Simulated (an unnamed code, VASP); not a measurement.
TaN: VASP beside the unnamed code

```
Ta N
1.0
     2.93800    0.00000    0.00000
    -1.46900    2.54438    0.00000
     0.00000    0.00000    2.88300
Ta N
1 1
Direct
  0.33333 0.66667 0.50000
  0.98035 0.96070 0.00000
```

Alike in both runs: task single point; functional r2SCAN; k mesh 18 × 18 × 16; occupations gaussian, width 0.15 eV; no spin polarisation.

|  | VASP | unnamed code |
| --- | --- | --- |
| version | VASP 6.6.1 | unnamed code |
| potentials or method | VASP PAW PBE potentials, release 64 (Ta_pv, N) | scalar-relativistic, plane waves, PAW |
| plane-wave cutoff (eV) | 520 | 500 |
| valence electrons in the cell | 16 | 18 |

|  | VASP | unnamed code | unnamed code less VASP |
| --- | --- | --- | --- |
| gap on the k mesh at the Fermi level (eV) | none | none | - |
| pressure (GPa) | 2.7 | 1.1 | -1.63 |
| traceless stress, the component that is largest in VASP (GPa) | 1.41 | 1.24 | -0.169 |
| rms of the force components (eV/Å) | 0.737 | 0.733 | -0.0046 |

VASP's potentials were made for PBE, not for r2SCAN. Atom by atom the forces differ by 0.005 eV/Å (rms over components). A gap of «none» marks a metal or a gap that the smearing closes. The functional is the same, so the differences come from potentials, cutoffs and numerics. VASP's potentials hold 16 valence electrons a cell and the unnamed code's 18, so a difference there can come from the potentials and not from the codes.

Spin-orbit coupling is off throughout.

How long it took:

- unnamed code: 16 s of wall time on 1 thread of an AMD EPYC 9R45 (Zen 5), started by `dft run input.yaml --threads 1 --pin off --max-ram 2560MiB --backend cpu --events-out ev --progress --plain --runs-dir out`.

Each run was timed once on a shared host, so it is rough. A time includes anything else that the run computed. The unnamed code was a development build. These times show the scale of the cost.
